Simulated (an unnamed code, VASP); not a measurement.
# Sr4AgRu in VASP and in the unnamed code

```
CELL_PARAMETERS angstrom
5.50794 0.00000 0.00000
-2.75397 4.77002 0.00000
0.00000 0.00000 6.95884
ATOMIC_POSITIONS crystal
Sr 0.33333 0.66667 0.76333
Sr 0.33333 0.66667 0.23667
Sr 0.66667 0.33333 0.23667
Sr 0.66667 0.33333 0.76333
Ag 0.00000 0.00000 0.50000
Ru 0.00000 0.00000 0.00000
```

Alike in both runs: functional PBE; k mesh 6 × 6 × 2; occupations gaussian, width 0.1 eV; no spin polarisation.

The unnamed code relaxed the structure, and its values are those at the end. VASP's run is a single point on that final structure, the one shown.

```csv
,VASP,unnamed code
version,VASP 6.6.1,unnamed code
potentials or method,"VASP PAW PBE potentials, release 64 (Sr_sv, Ag, Ru_pv)","scalar-relativistic, plane waves, PAW"
plane-wave cutoff (eV),520,420
valence electrons in the cell,65,75
```

```csv
,VASP,unnamed code,unnamed code less VASP
gap on the k mesh at the Fermi level (eV),none,none,-
pressure (GPa),0.1,0.0,-0.11
rms of the force components (eV/Å),0.018,0.016,-0.0016
```

A gap of «none» marks a metal or a gap that the smearing closes. VASP's potentials hold 65 valence electrons a cell and the unnamed code's 75, so a difference there can come from the potentials and not from the codes.

The k mesh is coarse, so the values compare programs but aren't converged.

How long it took:

- unnamed code: 46 s of wall time on 1 thread of an Intel Xeon 6975P-C (Granite Rapids), started by `dft run input.yaml --threads 1 --pin off --max-ram 2560MiB --backend cpu --events-out ev --progress --plain --runs-dir out`.

Each time is that of a single run on a shared host, so it is rough. The unnamed code's time covers its whole relaxation, of 9 steps. The unnamed code was a development build.
